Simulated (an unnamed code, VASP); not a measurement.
One calculation of KMgF3, two programs

Contents of INCAR:

```
ALGO = Normal
EDIFF = 1E-7
EDIFFG = -0.01
ENCUT = 600
GGA = PE
GGA_COMPAT = F
IBRION = 2
ISIF = 3
ISMEAR = 0
LASPH = T
LCHARG = F
LREAL = F
LWAVE = F
NELM = 120
NELMIN = 4
NSW = 80
PREC = Accurate
SIGMA = 0.01
```

The input KPOINTS:

```
k-points
0
Gamma
  4 4 4
```

POSCAR

```
KMgF3
1.0
    4.0560404519      0.0000000000      0.0000000000
    0.0000000000      4.0560404519      0.0000000000
    0.0000000000      0.0000000000      4.1379779042
K Mg F
1 1 3
Direct
    0.0000000000      0.0000000000      0.0000000000
    0.5000000000      0.5000000000      0.5000000000
    0.5000000000      0.5000000000      0.0000000000
    0.5000000000      0.0000000000      0.5000000000
    0.0000000000      0.5000000000      0.5000000000
```

Input for the unnamed code:

```yaml
crystal:
  lattice:
    - [4.0560404519, 0.0, 0.0]
    - [0.0, 4.0560404519, 0.0]
    - [0.0, 0.0, 4.1379779042]
  atoms:
    - { symbol: K, position: [0.0, 0.0, 0.0] }
    - { symbol: Mg, position: [0.5, 0.5, 0.5] }
    - { symbol: F, position: [0.5, 0.5, 0.0] }
    - { symbol: F, position: [0.5, 0.0, 0.5] }
    - { symbol: F, position: [0.0, 0.5, 0.5] }
kpoints:
  mp_grid: { grid: [4, 4, 4], shift: [0, 0, 0] }
hamiltonian:
  xc: pbe
  dispersion: none
  pseudopotentials: { kind: nc }
magnetization:
  spin_polarized: false
scf:
  occupations: { method: fixed }
relax:
  cell: {}
```

Alike in both runs: task relaxation of cell and atoms; functional PBE; k mesh 4 × 4 × 4; no spin polarisation.

```csv
,VASP,unnamed code
version,VASP 6.6.1,unnamed-code development build
potentials or method,"VASP PAW PBE potentials, release 64 (K_sv, Mg, F), cutoff 600 eV",scalar-relativistic
occupations,"gaussian, width 0.01 eV",fixed
```

```tsv
	VASP	unnamed code	unnamed code less VASP
relaxed volume (Å³/atom)	13.21	13.34	+0.128
relaxed length of the cell vector where the two differ most in proportion (Å)	4.042	4.055	+0.0134
```

The unnamed code's warnings: cutoff auto derived.
